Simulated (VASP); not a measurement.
# SnTe (Fm-3m) in VASP: further runs

Runs on SnTe. Level: r2SCAN. Tasks: single point.

All numbers are computed with VASP 6.6.1; they aren't measurements. Logs are shortened: lines on timing, memory, paths and dates and some standing lists are left out, and cuts for length are marked.

## Step 1: The cell of the first run

It takes space group Fm-3m (No. 225, cubic). Conventional cell: a = 6.313 Å, b = 6.313 Å, c = 6.313 Å, α = 90.00°, β = 90.00°, γ = 90.00°. Within 4.2 Å of Sn (site symmetry m-3m) lie 6 Te at 3.16 Å. Within 4.2 Å of Te (site symmetry m-3m) lie 6 Sn at 3.16 Å.

## Step 2: Single point, r2SCAN

The input, POSCAR:

```
SnTe
1.0
    0.0000000000      3.1565012282      3.1565012282
    3.1565012282      0.0000000000      3.1565012282
    3.1565012282      3.1565012282      0.0000000000
Sn Te
1 1
Direct
    0.5000000000      0.5000000000      0.5000000000
    0.0000000000      0.0000000000      0.0000000000
```

The input, INCAR.step1:

```
PREC = Accurate
ENCUT = 550
ISMEAR = 0
SIGMA = 0.05
LREAL = False
LASPH = True
NELM = 120
NBANDS = 17
GGA = PE
ALGO = Normal
EDIFF = 1E-5
LWAVE = True
LCHARG = False
GGA_COMPAT = False
```

The input, INCAR.step2:

```
PREC = Accurate
ENCUT = 550
EDIFF = 1E-6
ISMEAR = 0
SIGMA = 0.05
LREAL = False
LASPH = True
NELM = 120
ALGO = Normal
ISIF = 2
LWAVE = False
LCHARG = False
METAGGA = R2SCAN
LMIXTAU = True
NBANDS = 17
ISTART = 1
GGA_COMPAT = False
```

The input, KPOINTS:

```
regular mesh
0
Gamma
  10 10 10
```

Potentials or basis: VASP PAW PBE potentials, release 64 (Sn_d, Te).

The run is started by

```
$ cat potpaw_PBE.64/Sn_d/POTCAR potpaw_PBE.64/Te/POTCAR > POTCAR
$ cp INCAR.step1 INCAR
$ mpirun -np 1 vasp_std > vasp.out
$ cp INCAR.step2 INCAR
$ mpirun -np 1 vasp_std > vasp.out
```

OUTCAR:

```text
PREC = Accurate
   ENCUT = 550
   EDIFF = 1E-6
   ISMEAR = 0
   LREAL = False
   LASPH = True
   NELM = 120
   ISIF = 2
   METAGGA = R2SCAN
   ISTART = 1

 ion  position               nearest neighbor table
   1  0.500  0.500  0.500-   2 3.16   2 3.16   2 3.16   2 3.16   2 3.16   2 3.16
   2  0.000  0.000  0.000-   1 3.16   1 3.16   1 3.16   1 3.16   1 3.16   1 3.16

  LATTYP: Found a face centered cubic cell.
 ALAT       =     6.3130024564

  Lattice vectors:

 A1 = (   0.0000000000,   3.1565012282,   3.1565012282)
 A2 = (   3.1565012282,   0.0000000000,   3.1565012282)
 A3 = (   3.1565012282,   3.1565012282,   0.0000000000)

Analysis of symmetry for initial positions (statically):
=====================================================================
 Subroutine PRICEL returns:
 Original cell was already a primitive cell.

 Routine SETGRP: Setting up the symmetry group for a
 face centered cubic supercell.

 Subroutine GETGRP returns: Found 48 space group operations
 (whereof 48 operations were pure point group operations)
 out of a pool of 48 trial point group operations.

The static configuration has the point symmetry O_h .

Analysis of symmetry for dynamics (positions and initial velocities):
=====================================================================
 Subroutine PRICEL returns:
 Original cell was already a primitive cell.

 Routine SETGRP: Setting up the symmetry group for a
 face centered cubic supercell.

 Subroutine GETGRP returns: Found 48 space group operations
 (whereof 48 operations were pure point group operations)
 out of a pool of 48 trial point group operations.

The dynamic configuration has the point symmetry O_h .

 Subroutine INISYM returns: Found 48 space group operations
 (whereof 48 operations are pure point group operations),
 and found     1 'primitive' translations

----------------------------------------------------------------------------------------

                                     Primitive cell

  volume of cell :      62.8996

  direct lattice vectors                    reciprocal lattice vectors
     0.000000000  3.156501228  3.156501228    -0.158403233  0.158403233  0.158403233
     3.156501228  0.000000000  3.156501228     0.158403233 -0.158403233  0.158403233
     3.156501228  3.156501228  0.000000000     0.158403233  0.158403233 -0.158403233

  length of vectors
     4.463966847  4.463966847  4.463966847     0.274362448  0.274362448  0.274362448

  position of ions in fractional coordinates (direct lattice)
     0.500000000  0.500000000  0.500000000
     0.000000000  0.000000000  0.000000000

  ion indices of the primitive-cell ions
   primitive index   ion index
                 1           1
                 2           2

----------------------------------------------------------------------------------------

 KPOINTS: regular mesh

Automatic generation of k-mesh.
 Grid dimensions read from file:
 generate k-points for:   10   10   10

 Generating k-lattice:

  Cartesian coordinates                     Fractional coordinates (reciprocal lattice)
    -0.015840323  0.015840323  0.015840323     0.100000000  0.000000000  0.000000000
     0.015840323 -0.015840323  0.015840323     0.000000000  0.100000000  0.000000000
     0.015840323  0.015840323 -0.015840323     0.000000000  0.000000000  0.100000000

  Length of vectors
     0.027436245  0.027436245  0.027436245

  Shift w.r.t. Gamma in fractional coordinates (k-lattice)
     0.000000000  0.000000000  0.000000000

 Subroutine IBZKPT returns following result:
 ===========================================

 Found     47 irreducible k-points:

 Following reciprocal coordinates:
            Coordinates               Weight
  0.000000  0.000000  0.000000      1.000000
  0.100000  0.000000  0.000000      8.000000
  0.200000  0.000000  0.000000      8.000000
  0.300000  0.000000  0.000000      8.000000
  0.400000  0.000000  0.000000      8.000000
  0.500000  0.000000  0.000000      4.000000
[... 16 lines left out ...]
  0.300000  0.300000  0.000000      6.000000
  0.400000  0.300000  0.000000     24.000000
 [... further k-points ...]
   k-points           NKPTS =     47   k-points in BZ     NKDIM =     47   number of bands    NBANDS=     17
   number of dos      NEDOS =    301   number of ions     NIONS =      2
   total plane-waves  NPLWV =  46656
   dimension x,y,z NGX =    36 NGY =   36 NGZ =   36
   dimension x,y,z NGXF=    72 NGYF=   72 NGZF=   72
   ions per type =               1   1
   NGX,Y,Z   is equivalent  to a cutoff of  13.41, 13.41, 13.41 a.u.
   NGXF,Y,Z  is equivalent  to a cutoff of  26.81, 26.81, 26.81 a.u.
 SYSTEM =  unknown system
   PREC   = accura    normal or accurate (medium, high low for compatibility)
   ISTART =      1    job   : 0-new  1-cont  2-samecut
   ICHARG =      0    charge: 1-file 2-atom 10-const
   ISPIN  =      1    spin polarized calculation?
   LNONCOLLINEAR =      F non collinear calculations
   LSORBIT =      F    spin-orbit coupling
   LASPH  =      T    aspherical Exc in radial PAW
   ENCUT  =  550.0 eV  40.42 Ry    6.36 a.u.   8.54  8.54  8.54*2*pi/ulx,y,z
   NELM   =    120;   NELMIN=  2; NELMDL=  0     # of ELM steps
   EDIFF  = 0.1E-05   stopping-criterion for ELM
   LREAL  =      F    real-space projection
   EDIFFG = 0.1E-04   stopping-criterion for IOM
   NSW    =      0    number of steps for IOM
   IBRION =     -1    ionic relax: 0-MD 1-quasi-New 2-CG
   NFREE  =      0    steps in history (QN), initial steepest desc. (CG)
   ISIF   =      2    stress and relaxation
   ISYM   =      2    0-nonsym 1-usesym 2-fastsym
   POTIM  = 0.5000    time-step for ionic-motion
   TEBEG  =    0.0;   TEEND  =   0.0 temperature during run
   PSTRESS=    0.0 pullay stress
   NELECT =      20.0000    total number of electrons
   NUPDOWN=      -1.0000    fix difference up-down
   EMIN   =  10.00;   EMAX   =-10.00  energy-range for DOS
   EFERMI =   0.00;   METHOD = LEGACY
   ISMEAR =     0;   SIGMA  =   0.05  broadening in eV -4-tet -1-fermi 0-gaus
   EFERMI_NEDOS =   21; number of points for ismear=-14 and -15
   IALGO  =     38    algorithm
   IMIX   =      4    mixing-type and parameters
     AMIX     =   0.40;   BMIX     =  1.00
     AMIX_MAG =   1.60;   BMIX_MAG =  1.00
  volume/ion in A,a.u.               =      31.45       212.23
  Fermi-wavevector in a.u.,A,eV,Ry     =   1.117383  2.111548 16.987494  1.248546
  Thomas-Fermi vector in A             =   2.254006
   LORBIT       =      0    0 simple, 1 ext, 2 COOP (PROOUT), +10 PAW based schemes
   METAGGA = R2SCAN    functional components
   LHFCALC =     F    Hartree Fock is set to
   AEXX    =    0.0000 exact exchange contribution
   IVDW    =     0    specifies the selected vdW correction
   LEPSILON=     F    determine dielectric tensor
   LRPA    =     F    only Hartree local field effects (RPA)
 non-spin polarized calculation
 Gauss-broadening in eV      SIGMA  =   0.05
  energy-cutoff  :      550.00
  volume of cell :       62.90
 maximum number of plane-waves:      1863
 NGX is ok and might be reduce to    36

 number of electron      19.9999999 magnetization

 Free energy of the ion-electron system (eV)
  ---------------------------------------------------
  ext. energy  EPLUGINS =         0.00000000
  ---------------------------------------------------
  free energy    TOTEN  =       -50.68192552 eV

  energy without entropy =      -50.68174603  energy(sigma->0) =      -50.68183578

 E-fermi :   7.0497     XC(G=0): -10.0415

 val. band max:        7.0257364048   @ k =   0.5000   0.0000   0.0000
 cond. band min:       7.0735897917   @ k =   0.5000   0.0000   0.0000
 fundamental gap:      0.0478533869
 Fermi energy:         7.0496630919

 k-point     1 :       0.0000    0.0000    0.0000
  band No.  band energies     occupation
      1     -15.8051      2.00000
      2     -15.8051      2.00000
      3     -15.7946      2.00000
      4     -15.7946      2.00000
      5     -15.7946      2.00000
      6      -6.5080      2.00000
[... 9 lines left out ...]
     16      11.9259      0.00000
     17      13.9859      0.00000

 k-point     2 :       0.1000    0.0000    0.0000
  band No.  band energies     occupation
      1     -15.8056      2.00000
      2     -15.8056      2.00000
      3     -15.7945      2.00000
      4     -15.7941      2.00000
      5     -15.7941      2.00000
      6      -6.4193      2.00000
[... 9 lines left out ...]
     16      12.1410      0.00000
     17      14.6754      0.00000

 k-point     3 :       0.2000    0.0000    0.0000
  band No.  band energies     occupation
      1     -15.8069      2.00000
      2     -15.8069      2.00000
      3     -15.7941      2.00000
      4     -15.7925      2.00000
      5     -15.7925      2.00000
      6      -6.1626      2.00000
[... 9 lines left out ...]
     16      12.7416      0.00000
     17      16.1976      0.00000

 k-point     4 :       0.3000    0.0000    0.0000
  band No.  band energies     occupation
      1     -15.8088      2.00000
      2     -15.8087      2.00000
      3     -15.7936      2.00000
      4     -15.7903      2.00000
      5     -15.7903      2.00000
      6      -5.7757      2.00000
[... 9 lines left out ...]
     16      13.6896      0.00000
     17      18.0700      0.00000
[... 343 lines left out ...]
      1     -15.8097      2.00000
      2     -15.8087      2.00000
      3     -15.7930      2.00000
      4     -15.7907      2.00000
      5     -15.7895      2.00000
      6      -5.6501      2.00000
[... 9 lines left out ...]
     16      15.3807      0.00000
     17      15.8098      0.00000

 k-point    23 :       0.3000    0.3000    0.0000
  band No.  band energies     occupation
      1     -15.8175      2.00000
      2     -15.8020      2.00000
      3     -15.7971      2.00000
      4     -15.7875      2.00000
      5     -15.7875      2.00000
      6      -5.5531      2.00000
[... 9 lines left out ...]
     16      15.8648      0.00000
     17      15.8648      0.00000

 k-point    24 :       0.4000    0.3000    0.0000
  band No.  band energies     occupation
      1     -15.8198      2.00000
      2     -15.8021      2.00000
      3     -15.7970      2.00000
      4     -15.7863      2.00000
      5     -15.7860      2.00000
      6      -5.2548      2.00000
[... 9 lines left out ...]
     16      16.6612      0.00000
     17      16.9726      0.00000

 [... further k-points ...]

------------------------ aborting loop because EDIFF is reached ----------------------------------------

  FORCE on cell =-STRESS in cart. coord.  units (eV):
  Direction    XX          YY          ZZ          XY          YZ          ZX
  --------------------------------------------------------------------------------------
  -------------------------------------------------------------------------------------
  Total        0.5080311      0.5080311      0.5080311      0.0000000      0.0000000      0.0000000
  in kB       12.9405566     12.9405566     12.9405566      0.0000000      0.0000000      0.0000000
  external PRESSURE =      12.9405566 kB  Pullay stress =       0.0000000 kB

 VOLUME and BASIS-vectors are now :
 -----------------------------------------------------------------------------
  energy-cutoff  :      550.00
  volume of cell :       62.90
      direct lattice vectors                 reciprocal lattice vectors
     0.000000000  3.156501228  3.156501228    -0.158403233  0.158403233  0.158403233
     3.156501228  0.000000000  3.156501228     0.158403233 -0.158403233  0.158403233
     3.156501228  3.156501228  0.000000000     0.158403233  0.158403233 -0.158403233

 POSITION                                       TOTAL-FORCE (eV/Angst)
 -----------------------------------------------------------------------------------
      3.15650      3.15650      3.15650        -0.000000     -0.000000      0.000000
      0.00000      0.00000      0.00000         0.000000      0.000000     -0.000000
 -----------------------------------------------------------------------------------
    total drift:                                0.000000      0.000000      0.000000

  FREE ENERGIE OF THE ION-ELECTRON SYSTEM (eV)
  ---------------------------------------------------
  free  energy   TOTEN  =       -50.6819255202 eV

  energy  without entropy=      -50.6817460327  energy(sigma->0) =      -50.68183578
```

Wall time 2.2 min (1 thread of Intel Xeon 8481C, shared host); peak memory 0.24 GiB.

Results:

- Free energy: -50.6819 eV
- Pressure: 1.3 GPa
- Band gap on the k mesh: 0.05 eV

Levels at points of the mesh, in eV from the valence-band top:
| k point | band 8 | band 9 | band 10 | band 11 | band 12 | band 13 |
| --- | --- | --- | --- | --- | --- | --- |
| (0.00, 0.00, 0.00) | -2.55 | -2.55 | -2.55 | 3.35 | 3.35 | 3.35 |
| (0.50, 0.00, 0.00) | -2.18 | -2.18 | 0.00 | 0.05 | 0.21 | 0.21 |
| (0.50, 0.50, 0.00) | -6.02 | -4.17 | -4.17 | 2.26 | 5.02 | 5.02 |

Caveat: semilocal functionals underestimate gaps, and a narrow one can read as zero; the PAW data sets were made with another functional, which shifts forces and pressure a little; spin-orbit coupling is left out, which moves the levels of the heavy elements. A k mesh can miss the band edges.

(Continued in part 2 of 2.)
